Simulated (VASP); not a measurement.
Write the native input for VASP 6.6.1 that does the following.

```yaml
Task: single point
Functional: PBE
Dispersion: D3(BJ)
Potentials_or_basis: VASP PAW PBE potentials, release 64 (In_d, P)
Cutoff: 400 eV
k_mesh: 9 × 9 × 1
Occupations: gaussian, width 0.05 eV
Spin: no spin polarisation
Dipole_correction: yes
Further_INCAR_settings: ALGO = Normal; EDIFF = 1e-06; NBANDS = 26; NELMDL = -8
```

The structure of InP lies in POSCAR:

```
InP
1.0
    4.2024829109      0.0000000000      0.0000000000
   -2.1012414555      3.6394569599      0.0000000000
    0.0000000000      0.0000000000     18.5080513898
In P
2 2
Direct
    0.3333333333      0.6666666667      0.2703702075
    0.0000000000      1.0000000000      0.5493853013
    0.6666666667      0.3333333333      0.2431374273
    0.3333333333      0.6666666667      0.5221525212
```

The input as run:

INCAR

```
PREC = Accurate
ENCUT = 400
EDIFF = 1E-6
ISMEAR = 0
SIGMA = 0.05
LREAL = F
LASPH = T
NELM = 120
ALGO = Normal
ISIF = 2
LWAVE = F
LCHARG = F
LDIPOL = T
IDIPOL = 3
DIPOL = 0.5 0.5 0.396
GGA = PE
IVDW = 12
NBANDS = 26
GGA_COMPAT = F
NELMDL = -8
```

KPOINTS

```
Automatic mesh
0
Gamma
  9 9 1
```

Potentials or basis: VASP PAW PBE potentials, release 64 (In_d, P).

Command:

```sh
$ cat potpaw_PBE.64/In_d/POTCAR potpaw_PBE.64/P/POTCAR > POTCAR
$ mpirun -np 1 vasp_std > vasp.out
```

Results of the run:

```
Largest force              : 0.089 eV/Å
Band gap on the k mesh     : 0.12 eV (least direct gap 0.28 eV)
Dispersion energy per atom : -0.156 eV
```

Caveat: semilocal functionals underestimate gaps, and a narrow one can read as zero; spin-orbit coupling is left out, which moves the levels of the heavy elements.

Run time: 91 s on 1 thread of Intel Xeon 8481C (shared host), peak memory 0.33 GiB.
